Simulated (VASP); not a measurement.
Runs of VASP 6.6.1 on HF. The structure is that of space group Pm-3m (No. 221), or close to it. The cells are those of the table. 

```csv
task,level,cell,k mesh,cutoff (eV),gap on the mesh (eV),pressure (GPa),relaxed volume (Å³/atom)
single point,r2SCAN+rVV10,"a = 2.281 Å, 2 atoms",12 × 12 × 12,660,none,-0.9,-
relaxation of cell and atoms,r2SCAN+rVV10,"relaxed from a = 2.278 Å, 2 atoms",10 × 10 × 10,660,none,-0.1,5.90
single point,PBEsol,"a = 2.278 Å, 2 atoms",8 × 8 × 8,600,none,(a),-
relaxation of cell and atoms,PBEsol,"relaxed from a = 2.574 Å, 2 atoms",8 × 8 × 8,600,none,-0.1,5.90
```

Alike in all rows: potentials or basis VASP PAW PBE potentials, release 64 (H, F); no spin polarisation; smearing fermi-dirac 0.03 eV.

Question: Estimate the missing entries.

Answer: (a) -0.6.

Caveats: the nearest neighbours stand farther apart than a usual bond; the PAW data sets were made with another functional, which shifts forces and pressure a little; semilocal functionals underestimate gaps, and a narrow one can read as zero (at least some runs); the volume moved by over 15 % at a fixed basis, so the end points are rough (at least some runs).

A gap of «none» marks levels without a gap at the run's occupations.

Time and hardware: 4 timed runs behind this (inputs of 2 atoms) took 4.8 to 67 s of wall time each, on one MPI rank of Intel Xeon (Emerald Rapids) or Intel Xeon 8481C. For example: PBEsol single point, 4.8 s; PBEsol cell relaxation, 20 s. Launch command: `mpirun -np 1 vasp_std > vasp.out`. Each time covers all that its run computed. The hosts were shared, so the times are rough.
